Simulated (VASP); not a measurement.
# Be24Cl in VASP: further runs

Be24Cl is run at these levels: LDA; tasks: single point.

Everything below comes from runs of VASP 6.6.1. Logs are shortened: lines on timing, memory, paths and dates and some standing lists are left out, and cuts for length are marked.

## Step 1: The cell of the first run

The cell holds a slab with vacuum, 25 atoms: a = 4.452 Å, b = 7.033 Å, c = 19.800 Å, α = 90.00°, β = 90.00°, γ = 90.00°.

## Step 2: Single point, LDA

INCAR

```
SYSTEM = Be24Cl
  ALGO = Normal
  DIPOL = 0.5 0.5 0.321
  EDIFF = 1E-6
  ENCUT = 520
  IDIPOL = 3
  ISIF = 2
  ISMEAR = 0
  LASPH = .True.
  LCHARG = .True.
  LDIPOL = .True.
  LELF = .True.
  LREAL = Auto
  LVACPOTAV = .True.
  LVHAR = .True.
  LWAVE = .False.
  NBANDS = 46
  NELM = 80
  PREC = Accurate
  SIGMA = 0.1
```

KPOINTS

```
k-points
0
Gamma
  6 4 1
  0 0 0
```

POSCAR

```
Be24Cl
1.0
    4.4524297778      0.0000000000      0.0000000000
    0.0000000000      7.0331519559      0.0000000000
    0.0000000000      0.0000000000     19.7998741415
Be Cl
24 1
Direct
    0.0000000000      0.3750000000      0.2020214862
    0.0000000000      0.8750000000      0.2020214862
    0.5000000000      0.3750000000      0.2020214862
    0.5000000000      0.8750000000      0.2020214862
    0.2500000000      0.1250000000      0.2344789088
    0.2500000000      0.6250000000      0.2344789088
    0.7500000000      0.1250000000      0.2344789088
    0.7500000000      0.6250000000      0.2344789088
    0.2500000000      0.3750000000      0.2993937541
    0.2500000000      0.8750000000      0.2993937541
    0.7500000000      0.3750000000      0.2993937541
    0.7500000000      0.8750000000      0.2993937541
    0.0000000000      0.1250000000      0.3261495625
    0.0000000000      0.6250000000      0.3261495625
    0.5000000000      0.1250000000      0.3261495625
    0.5000000000      0.6250000000      0.3261495625
    0.0000000000      0.3750000000      0.3969669015
    0.0000000000      0.8750000000      0.3969669015
    0.5000000000      0.3750000000      0.3969669015
    0.5000000000      0.8750000000      0.3969669015
    0.2500000000      0.1250000000      0.4191882273
    0.2500000000      0.6250000000      0.4191882273
    0.7500000000      0.1250000000      0.4191882273
    0.7500000000      0.6250000000      0.4191882273
    0.4166666667      0.3750000000      0.5055981113
```

Potentials or basis: VASP PAW LDA potentials, release 64 (Be, Cl).

Run with:

```
cat potpaw_LDA.64/Be/POTCAR potpaw_LDA.64/Cl/POTCAR > POTCAR
mpirun -np 1 vasp_std > vasp.out
```

OUTCAR:

```text
SYSTEM = Be24Cl
   EDIFF = 1E-6
   ENCUT = 520
   ISIF = 2
   ISMEAR = 0
   LASPH = .True.
   LREAL = Auto
   NELM = 80
   PREC = Accurate

 ion  position               nearest neighbor table
   1  0.000  0.375  0.202-   5 2.18   6 2.18   7 2.18   8 2.18   3 2.23   3 2.23  11 2.23   9 2.23

   2  0.000  0.875  0.202-   5 2.18   6 2.18   7 2.18   8 2.18   4 2.23   4 2.23  12 2.23  10 2.23

   3  0.500  0.375  0.202-   5 2.18   6 2.18   7 2.18   8 2.18   1 2.23   1 2.23  11 2.23   9 2.23
[... 39 lines left out ...]
  23  0.750  0.125  0.419-  17 2.13  18 2.13  19 2.13  20 2.13  13 2.15  15 2.15  21 2.23  21 2.23

  24  0.750  0.625  0.419-  17 2.13  18 2.13  19 2.13  20 2.13  14 2.15  16 2.15  22 2.23  22 2.23

  25  0.417  0.375  0.506-  19 2.18

  LATTYP: Found a simple orthorhombic cell.
 ALAT       =     4.4524297778
 B/A-ratio  =     1.5796210849
 C/A-ratio  =     4.4469817896

  Lattice vectors:

 A1 = (   4.4524297778,   0.0000000000,   0.0000000000)
 A2 = (   0.0000000000,   7.0331519559,   0.0000000000)
 A3 = (   0.0000000000,   0.0000000000,  19.7998741415)

Analysis of symmetry for initial positions (statically):
=====================================================================
 Subroutine PRICEL returns:
 Original cell was already a primitive cell.

 Routine SETGRP: Setting up the symmetry group for a
 simple orthorhombic supercell.

 Subroutine GETGRP returns: Found  2 space group operations
 (whereof  1 operations were pure point group operations)
 out of a pool of  8 trial point group operations.

The static configuration has the point symmetry C_1 .
 The point group associated with its full space group is C_1h.

Analysis of symmetry for dynamics (positions and initial velocities):
=====================================================================
 Subroutine PRICEL returns:
 Original cell was already a primitive cell.

 Routine SETGRP: Setting up the symmetry group for a
 simple orthorhombic supercell.

 Subroutine GETGRP returns: Found  2 space group operations
 (whereof  1 operations were pure point group operations)
 out of a pool of  8 trial point group operations.

The dynamic configuration has the point symmetry C_1 .
 The point group associated with its full space group is C_1h.

 Subroutine INISYM returns: Found  2 space group operations
 (whereof  1 operations are pure point group operations),
 and found     1 'primitive' translations

----------------------------------------------------------------------------------------

                                     Primitive cell

  volume of cell :     620.0254

  direct lattice vectors                    reciprocal lattice vectors
     4.452429778  0.000000000  0.000000000     0.224596468  0.000000000  0.000000000
     0.000000000  7.033151956  0.000000000     0.000000000  0.142183761  0.000000000
     0.000000000  0.000000000 19.799874141     0.000000000  0.000000000  0.050505372

  length of vectors
     4.452429778  7.033151956 19.799874141     0.224596468  0.142183761  0.050505372

  position of ions in fractional coordinates (direct lattice)
     0.000000000  0.375000000  0.202021486
     0.000000000  0.875000000  0.202021486
     0.500000000  0.375000000  0.202021486
     0.500000000  0.875000000  0.202021486
     0.250000000  0.125000000  0.234478909
     0.250000000  0.625000000  0.234478909
[... 17 lines left out ...]
     0.750000000  0.625000000  0.419188227
     0.416666667  0.375000000  0.505598111

  ion indices of the primitive-cell ions
   primitive index   ion index
                 1           1
                 2           2
                 3           3
                 4           4
                 5           5
                 6           6
[... 17 lines left out ...]
                24          24
                25          25

----------------------------------------------------------------------------------------

 KPOINTS: k-points

Automatic generation of k-mesh.
 Grid dimensions read from file:
 generate k-points for:    6    4    1

 Generating k-lattice:

  Cartesian coordinates                     Fractional coordinates (reciprocal lattice)
     0.037432745  0.000000000  0.000000000     0.166666667  0.000000000  0.000000000
     0.000000000  0.035545940  0.000000000     0.000000000  0.250000000  0.000000000
     0.000000000  0.000000000  0.050505372     0.000000000  0.000000000  1.000000000

  Length of vectors
     0.037432745  0.035545940  0.050505372

  Shift w.r.t. Gamma in fractional coordinates (k-lattice)
     0.000000000  0.000000000  0.000000000

 Subroutine IBZKPT returns following result:
 ===========================================

 Found     12 irreducible k-points:

 Following reciprocal coordinates:
            Coordinates               Weight
  0.000000  0.000000  0.000000      1.000000
  0.166667  0.000000  0.000000      2.000000
  0.333333  0.000000  0.000000      2.000000
  0.500000  0.000000  0.000000      1.000000
  0.000000  0.250000  0.000000      2.000000
  0.166667  0.250000  0.000000      4.000000
  0.333333  0.250000  0.000000      4.000000
  0.500000  0.250000  0.000000      2.000000
  0.000000  0.500000  0.000000      1.000000
  0.166667  0.500000  0.000000      2.000000
  0.333333  0.500000  0.000000      2.000000
  0.500000  0.500000  0.000000      1.000000
   k-points           NKPTS =     12   k-points in BZ     NKDIM =     12   number of bands    NBANDS=     46
   number of dos      NEDOS =    301   number of ions     NIONS =     25
   total plane-waves  NPLWV = 291600
   dimension x,y,z NGX =    36 NGY =   54 NGZ =  150
   dimension x,y,z NGXF=    72 NGYF=  108 NGZF=  300
   ions per type =              24   1
   NGX,Y,Z   is equivalent  to a cutoff of  13.44, 12.76, 12.59 a.u.
   NGXF,Y,Z  is equivalent  to a cutoff of  26.88, 25.53, 25.19 a.u.
 SYSTEM =  Be24Cl
   PREC   = accura    normal or accurate (medium, high low for compatibility)
   ISTART =      0    job   : 0-new  1-cont  2-samecut
   ICHARG =      2    charge: 1-file 2-atom 10-const
   ISPIN  =      1    spin polarized calculation?
   LNONCOLLINEAR =      F non collinear calculations
   LSORBIT =      F    spin-orbit coupling
   LASPH  =      T    aspherical Exc in radial PAW
   ENCUT  =  520.0 eV  38.22 Ry    6.18 a.u.   8.28 13.08 36.81*2*pi/ulx,y,z
   NELM   =     80;   NELMIN=  2; NELMDL= -5     # of ELM steps
   EDIFF  = 0.1E-05   stopping-criterion for ELM
   LREAL  =      T    real-space projection
   EDIFFG = 0.1E-04   stopping-criterion for IOM
   NSW    =      0    number of steps for IOM
   IBRION =     -1    ionic relax: 0-MD 1-quasi-New 2-CG
   NFREE  =      0    steps in history (QN), initial steepest desc. (CG)
   ISIF   =      2    stress and relaxation
   ISYM   =      2    0-nonsym 1-usesym 2-fastsym
   POTIM  = 0.5000    time-step for ionic-motion
   TEBEG  =    0.0;   TEEND  =   0.0 temperature during run
   PSTRESS=    0.0 pullay stress
   NELECT =      55.0000    total number of electrons
   NUPDOWN=      -1.0000    fix difference up-down
   EMIN   =  10.00;   EMAX   =-10.00  energy-range for DOS
   EFERMI =   0.00;   METHOD = LEGACY
   ISMEAR =     0;   SIGMA  =   0.10  broadening in eV -4-tet -1-fermi 0-gaus
   EFERMI_NEDOS =   21; number of points for ismear=-14 and -15
   IALGO  =     38    algorithm
   IMIX   =      4    mixing-type and parameters
     AMIX     =   0.40;   BMIX     =  1.00
     AMIX_MAG =   1.60;   BMIX_MAG =  1.00
  volume/ion in A,a.u.               =      24.80       167.37
  Fermi-wavevector in a.u.,A,eV,Ry     =   0.730117  1.379721  7.252872  0.533071
  Thomas-Fermi vector in A             =   1.822008
   LORBIT       =      0    0 simple, 1 ext, 2 COOP (PROOUT), +10 PAW based schemes
   GGA     = CA    functional components
   LHFCALC =     F    Hartree Fock is set to
   AEXX    =    0.0000 exact exchange contribution
   IVDW    =     0    specifies the selected vdW correction
   LEPSILON=     F    determine dielectric tensor
   LRPA    =     F    only Hartree local field effects (RPA)
 non-spin polarized calculation
 Gauss-broadening in eV      SIGMA  =   0.10
  energy-cutoff  :      520.00
  volume of cell :      620.03
 maximum number of plane-waves:     16734
 NGX is ok and might be reduce to    36

 dipolmoment           0.000000      0.000000     -0.003484 electrons x Angstroem

 number of electron      54.9999998 magnetization

 dipolmoment           0.000000      0.000000      0.088904 electrons x Angstroem

 Free energy of the ion-electron system (eV)
  ---------------------------------------------------
  ext. energy  EPLUGINS =         0.00000000
  ---------------------------------------------------
  free energy    TOTEN  =       -95.86179164 eV

  energy without entropy =      -95.83646588  energy(sigma->0) =      -95.84912876

 E-fermi :  -1.1225     XC(G=0):  -4.4703

 val. band max:       -1.1519915060   @ k =   0.1667   0.2500   0.0000
 cond. band min:      -1.1091389356   @ k =   0.5000   0.5000   0.0000
 fundamental gap:      0.0428525704
 Fermi energy:        -1.1225274396

 k-point     1 :       0.0000    0.0000    0.0000
  band No.  band energies     occupation
      1     -16.9770      2.00000
      2     -11.5680      2.00000
      3      -9.5165      2.00000
      4      -9.4874      2.00000
      5      -9.3999      2.00000
      6      -7.5189      2.00000
[... 493 lines left out ...]
     38       3.3887      0.00000
     39       3.4323      0.00000
 [bands above 39 left out]

------------------------ aborting loop because EDIFF is reached ----------------------------------------

  FORCE on cell =-STRESS in cart. coord.  units (eV):
  Direction    XX          YY          ZZ          XY          YZ          ZX
  --------------------------------------------------------------------------------------
  -------------------------------------------------------------------------------------
  Total        3.6124240     -4.6323442     -1.0804875      0.0000000      0.0000000     -0.4028200
  in kB        9.3346877    -11.9702136     -2.7920347      0.0000000      0.0000000     -1.0409074
  external PRESSURE =      -1.8091869 kB  Pullay stress =       0.0000000 kB

 VOLUME and BASIS-vectors are now :
 -----------------------------------------------------------------------------
  energy-cutoff  :      520.00
  volume of cell :      620.03
      direct lattice vectors                 reciprocal lattice vectors
     4.452429778  0.000000000  0.000000000     0.224596468  0.000000000  0.000000000
     0.000000000  7.033151956  0.000000000     0.000000000  0.142183761  0.000000000
     0.000000000  0.000000000 19.799874141     0.000000000  0.000000000  0.050505372

 POSITION                                       TOTAL-FORCE (eV/Angst)
 -----------------------------------------------------------------------------------
      0.00000      2.63743      4.00000         0.043797      0.000000      0.503129
      0.00000      6.15401      4.00000        -0.097193      0.000000      0.596513
      2.22621      2.63743      4.00000        -0.034028      0.000000      0.549555
      2.22621      6.15401      4.00000         0.091420      0.000000      0.456670
      1.11311      0.87914      4.64265        -0.009683      0.055849     -0.613678
      1.11311      4.39572      4.64265        -0.009683     -0.055849     -0.613678
[... 17 lines left out ...]
      3.33932      4.39572      8.29987         0.251711      0.125765     -0.181949
      1.85518      2.63743     10.01078        -0.211009      0.000000      0.021335
 -----------------------------------------------------------------------------------
    total drift:                                0.000022     -0.000000     -0.003327

  FREE ENERGIE OF THE ION-ELECTRON SYSTEM (eV)
  ---------------------------------------------------
  free  energy   TOTEN  =       -95.8617916366 eV

  energy  without entropy=      -95.8364658849  energy(sigma->0) =      -95.84912876

 vacuum level on the upper side and lower side of the slab         4.026         3.513
```

Wall time 8.7 min (1 thread of Intel Xeon 6975P-C (Granite Rapids), shared host); peak memory 0.58 GiB.

What came out:

- Free energy: -95.8618 eV
- Largest force: 0.949 eV/Å
- Band gap on the k mesh: zero (an odd number of electrons rules out a gap without spin polarisation)

Forces on the atoms (eV/Å):
```
Be   0.044  0.000  0.503
Be  -0.097  0.000  0.597
Be  -0.034  0.000  0.550
Be   0.091  0.000  0.457
Be  -0.010  0.056 -0.614
Be  -0.010 -0.056 -0.614
Be  -0.001 -0.050 -0.730
Be  -0.001  0.050 -0.730
Be  -0.181  0.000  0.202
Be  -0.042  0.000  0.118
Be   0.170  0.000 -0.079
Be   0.065  0.000  0.214
Be   0.038  0.032 -0.051
Be   0.038 -0.032 -0.051
Be   0.004  0.033  0.333
Be   0.004 -0.033  0.333
Be  -0.427  0.000 -0.847
Be  -0.037  0.000  0.036
Be   0.287  0.000  0.301
Be  -0.008  0.000 -0.047
Be  -0.093 -0.189  0.231
Be  -0.093  0.189  0.231
Be   0.252 -0.126 -0.182
Be   0.252  0.126 -0.182
Cl  -0.211  0.000  0.021
```

## Step 3: Single point, LDA

INCAR

```
SYSTEM = Be24Cl
PREC     = Accurate       ! precision mode
ENCUT    = 520            ! plane-wave cutoff, eV
EDIFF    = 1E-7           ! SCF threshold, eV
ISMEAR   = 0              ! smearing method
SIGMA    = 0.1            ! smearing width, eV
LREAL    = Auto         
LASPH    = .TRUE.         ! aspherical terms in the spheres
NELM     = 80             ! most SCF steps
ALGO     = Normal         ! electronic algorithm
ISIF     = 2              ! what is computed and relaxed
LWAVE    = .FALSE.        ! write WAVECAR
LCHARG   = .FALSE.        ! write CHGCAR
LDIPOL   = .TRUE.       
IDIPOL   = 3            
DIPOL    = 0.5 0.5 0.321
NBANDS   = 46             ! bands
```

KPOINTS

```
regular mesh
0
G
  6 4 1
  0 0 0
```

POSCAR: that of step 2 with these lines changed.

```diff
@@ -32,2 +32,2 @@
     0.7500000000      0.6250000000      0.4191882273
-    0.4166666667      0.3750000000      0.5055981113
+    0.5000000000      0.1875000000      0.5052612386
```

Potentials or basis: VASP PAW LDA potentials, release 64 (Be, Cl).

Run with:

```
cat potpaw_LDA.64/Be/POTCAR potpaw_LDA.64/Cl/POTCAR > POTCAR
mpirun -np 1 vasp_std > vasp.out
```

Wall time 19 min (1 thread of Intel Xeon Platinum 8488C (Sapphire Rapids), shared host); peak memory 0.58 GiB.

The run converged. Its results:

```
Free energy            : -96.8907 eV
Largest force          : 0.793 eV/Å
Band gap on the k mesh : zero (an odd number of electrons rules out a gap without spin polarisation)
```

Forces in eV/Å, atoms in the order of the input:
```
Be   0.000 -0.063  0.547
Be   0.000  0.050  0.536
Be   0.000  0.091  0.611
Be   0.000 -0.195  0.587
Be  -0.034  0.040 -0.608
Be   0.014  0.030 -0.792
Be   0.034  0.040 -0.608
Be  -0.014  0.030 -0.792
Be  -0.099  0.078  0.087
Be  -0.039 -0.090  0.010
Be   0.099  0.078  0.087
Be   0.039 -0.090  0.010
Be   0.000  0.026  0.171
Be   0.000  0.034  0.020
Be   0.000 -0.024  0.343
Be   0.000  0.144 -0.149
Be   0.000  0.500 -0.547
Be   0.000 -0.247 -0.185
Be   0.000  0.507 -0.130
Be   0.000 -0.489 -0.475
Be   0.166 -0.059  0.625
Be  -0.069  0.029  0.014
Be  -0.166 -0.059  0.625
Be   0.069  0.029  0.014
Cl   0.000 -0.388  0.002
```

Levels at points of the mesh, in eV from the Fermi level:
| k point | band 23 | band 24 | band 25 | band 26 | band 27 | band 28 | band 29 | band 30 | band 31 | band 32 |
| --- | --- | --- | --- | --- | --- | --- | --- | --- | --- | --- |
| (0.00, 0.00, 0.00) | -2.40 | -2.09 | -1.57 | -0.94 | -0.07 | 0.05 | 0.23 | 0.79 | 1.78 | 2.06 |
| (0.50, 0.00, 0.00) | -1.54 | -1.08 | -0.74 | -0.25 | 0.76 | 0.77 | 1.36 | 1.48 | 1.50 | 1.55 |
| (0.00, 0.50, 0.00) | -1.81 | -1.28 | -1.17 | -1.04 | -0.94 | -0.75 | 0.19 | 0.48 | 1.33 | 2.46 |
| (0.50, 0.50, 0.00) | -1.84 | -1.58 | -0.53 | -0.23 | -0.06 | 0.13 | 0.46 | 0.56 | 0.59 | 1.29 |

The gap in the log of VASP goes by the Fermi energy; the results here count the filled bands.